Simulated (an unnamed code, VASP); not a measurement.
Two plane-wave programs on Ru

File INCAR:

```
PREC     = Accurate       # precision mode
ENCUT    = 600            # plane-wave cutoff, eV
EDIFF    = 1E-6           # SCF threshold, eV
ISMEAR   = 0              # smearing method
SIGMA    = 0.1            # smearing width, eV
LREAL    = F              # projectors in reciprocal space
LASPH    = T              # aspherical terms in the spheres
NELM     = 100            # most SCF steps
ALGO     = Normal         # electronic algorithm
ISIF     = 3              # what is computed and relaxed
LWAVE    = F              # write WAVECAR
LCHARG   = F              # write CHGCAR
GGA      = PE             # functional
IBRION   = 2              # ionic algorithm
NSW      = 90             # ionic steps
EDIFFG   = -0.04          # ionic threshold
```

The input KPOINTS:

```
Automatic mesh
0
Gamma
  6 6 2
```

Contents of POSCAR:

```
Ru
1.0
    2.9151342121      0.0000000000      0.0000000000
   -1.4575671061      2.5245802831      0.0000000000
    0.0000000000      0.0000000000      7.9395931794
Ru
4
Direct
    0.0000000000      0.0000000000      0.2500000000
    0.0000000000      0.0000000000      0.7500000000
    0.3333333333      0.6666666667      0.7500000000
    0.6666666667      0.3333333333      0.2500000000
```

Input for the unnamed code:

```yaml
crystal:
  lattice:
    - [2.9151342121, 0.0, 0.0]
    - [-1.4575671061, 2.5245802831, 0.0]
    - [0.0, 0.0, 7.9395931794]
  atoms:
    - { symbol: Ru, position: [0.0, 0.0, 0.25] }
    - { symbol: Ru, position: [0.0, 0.0, 0.75] }
    - { symbol: Ru, position: [0.3333333333, 0.6666666667, 0.75] }
    - { symbol: Ru, position: [0.6666666667, 0.3333333333, 0.25] }
basis:
  ecutwfc: 420
kpoints:
  mp_grid: { grid: [6, 6, 2] }
hamiltonian:
  xc: pbe
scf:
  occupations: { method: gaussian, width: 0.1 }
  lower_state_search: "off"
output:
  forces: true
  stress: true
  eigenvalues: true
relax:
  adjacent_minimum: "off"
  f_tol: 0.04
  max_steps: 70
  cell: { stress_tol: 0.4 }
```

Alike in both runs: task relaxation of cell and atoms; functional PBE; k mesh 6 × 6 × 2; occupations gaussian, width 0.1 eV; no spin polarisation.

|  | VASP | unnamed code |
| --- | --- | --- |
| version | VASP 6.6.1 | unnamed code |
| potentials or method | VASP PAW PBE potentials, release 64 (Ru_pv), cutoff 600 eV | scalar-relativistic, plane waves, PAW |
| valence electrons in the cell | 56 | 64 |

The unnamed code gave:

- gap on the k mesh at the Fermi level, each at its own relaxed structure (eV): none
- relaxed volume (Å³/atom): 17.84
- relaxed cell length with the largest relative difference (Å): 4.820

**Question.** Which values does VASP return?

**Answer.** gap on the k mesh at the Fermi level, each at its own relaxed structure (eV): none; relaxed volume (Å³/atom): 17.83; relaxed cell length with the largest relative difference (Å): 4.829.

A gap of «none» marks a metal or a gap that the smearing closes. VASP's potentials hold 56 valence electrons a cell and the unnamed code's 64, so a difference there can come from the potentials and not from the codes.

The k mesh is coarse, so the values compare programs but aren't converged. Noted on VASP's run: the volume moved by over 15 %; too few bands were computed for a metal, which touches its energy and stress.
